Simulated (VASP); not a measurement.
A run of VASP 6.6.1 is set up as follows.

The input POSCAR:

```
Ga
1.0
   -1.3843987196      1.3843987196      2.3112238365
    1.3843987196     -1.3843987196      2.3112238365
    1.3843987196      1.3843987196     -2.3112238365
Ga
1
Direct
    0.0000000000      0.0000000000      0.0000000000
```

Contents of INCAR.step1:

```
SYSTEM = Ga
ALGO = Normal ; EDIFF = 1E-5
ENCUT = 520 ; GGA = PE
ISIF = 2 ; ISMEAR = -1
LASPH = .TRUE. ; LCHARG = .FALSE.
LREAL = .FALSE. ; LWAVE = .TRUE.
NBANDS = 12 ; NELM = 80
PREC = Accurate ; SIGMA = 0.05
```

The input INCAR.step2:

```
SYSTEM = Ga
AEXX = 0.25 ; ALGO = Normal
EDIFF = 1E-7 ; ENCUT = 520
GGA = PS ; ISIF = 2
ISMEAR = -1 ; ISTART = 1
LASPH = .TRUE. ; LCHARG = .FALSE.
LHFCALC = .TRUE. ; LREAL = .FALSE.
LWAVE = .FALSE. ; NBANDS = 12
NELM = 80 ; PREC = Accurate
PRECFOCK = Normal ; SIGMA = 0.05
```

File KPOINTS:

```
k-points
0
G
  7 7 7
  0 0 0
```

Potentials or basis: VASP PAW PBE potentials, release 64 (Ga_d).

The run is started by

```console
$ cat potpaw_PBE.64/Ga_d/POTCAR > POTCAR
$ cp INCAR.step1 INCAR
$ mpirun -np 1 vasp_std > vasp.out
$ cp INCAR.step2 INCAR
$ mpirun -np 1 vasp_std > vasp.out
```

Question: What does it give for the band gap on the k mesh?

Answer: Zero (an odd number of electrons rules out a gap without spin polarisation).

Question: Estimate the pressure.

Answer: -0.2 GPa.

Stress tensor (GPa, compression positive):
```
 2.75  0.00  0.00
 0.00  2.75  0.00
 0.00  0.00 -6.23
```

Caveat: the k points lie up to 0.38 Å⁻¹ apart, too coarse for converged energies and pressures of a metal; the PAW data sets were made with another functional, which shifts forces and pressure a little.

Time and hardware: the VASP run behind this took 55 min of wall time on one MPI rank of Intel Xeon Platinum 8275CL (Skylake/Cascade Lake). The host was shared with other jobs, which can slow a run.
